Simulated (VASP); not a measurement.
Here is a VASP 6.6.1 calculation.

The input INCAR:

```
PREC = Accurate
ENCUT = 520
EDIFF = 1E-6
ISMEAR = -1
SIGMA = 0.01
LREAL = Auto
LASPH = True
NELM = 120
ALGO = Normal
ISIF = 2
LWAVE = False
LCHARG = False
GGA = PE
NBANDS = 88
GGA_COMPAT = False
```

KPOINTS

```
Automatic mesh
0
Gamma
  1 1 1
```

Contents of POSCAR:

```
Si16C17
1.0
    6.1879230300      0.0000000600      0.0000000000
   -3.0939615600      5.3588985100      0.0000000000
    0.0000000000      0.0000000000     10.1287833600
Si C
16 17
Direct
    0.3358191157      0.1669464309      0.9423378565
    0.1439906567      0.3175372678      0.4328427062
   -0.0188320606      0.0011776676      0.6890486006
   -0.0063772228     -0.0033913685      0.1933516525
    0.3465056595      0.6664563571      0.9512394191
    0.1611915346      0.8330435783      0.4419084544
   -0.0208218788      0.4918981011      0.6856309147
   -0.0013014703      0.4971809030      0.1947843023
    0.8382302740      0.1725653039      0.9456557278
    0.6526343562      0.3194035038      0.4377991751
    0.5087135832      0.0042568392      0.6918161591
    0.4973208904     -0.0054162306      0.1924976506
    0.8512209487      0.6739636778      0.9527876801
    0.6568163033      0.8210715229      0.4445351273
    0.4190991561      0.4306188987      0.6574371041
    0.4966194962      0.4920643609      0.1953379720
    0.3228156146      0.1516871385      0.7490169086
    0.1568284926      0.3270304499      0.2492739661
   -0.0089630443     -0.0063897458      0.5010377673
    0.0031984355      0.0054682879      0.0070603741
    0.4190782948      0.6964612164      0.7691131030
    0.1641462983      0.8325751984      0.2535197870
   -0.0155396312      0.4978403670      0.5007205525
    0.0126155325      0.5038992611      0.0085312319
    0.8360207639      0.1849768097      0.7573254089
    0.6655692977      0.3252330599      0.2525570850
    0.4958465006     -0.0090395498      0.5053997917
    0.5030736560      0.0006057159      0.0035948049
    0.8777752505      0.6985153647      0.7712097023
    0.6599877364      0.8248713709      0.2531867756
    0.4715771071      0.4754185897      0.4804113018
    0.5104017645      0.4962478697      0.0076586691
    0.6575701935      0.7140433717      0.7224543896
```

Potentials or basis: VASP PAW PBE potentials, release 64 (Si, C).

The run is started by

```console
$ cat potpaw_PBE.64/Si/POTCAR potpaw_PBE.64/C/POTCAR > POTCAR
$ mpirun -np 1 vasp_gam > vasp.out
```

(1) What does it give for the pressure?

(2) What does it give for the band gap on the k mesh?

Results:

(1) 9.5 GPa.

(2) 0.86 eV.

Caveat: the k points lie up to 1.17 Å⁻¹ apart, too coarse for converged energies, forces and pressures.

Run time: the PBE single point behind this (33 atoms in its input) needed 1.7 min of wall time on one MPI rank of Intel Xeon 8481C. The host was shared with other jobs.
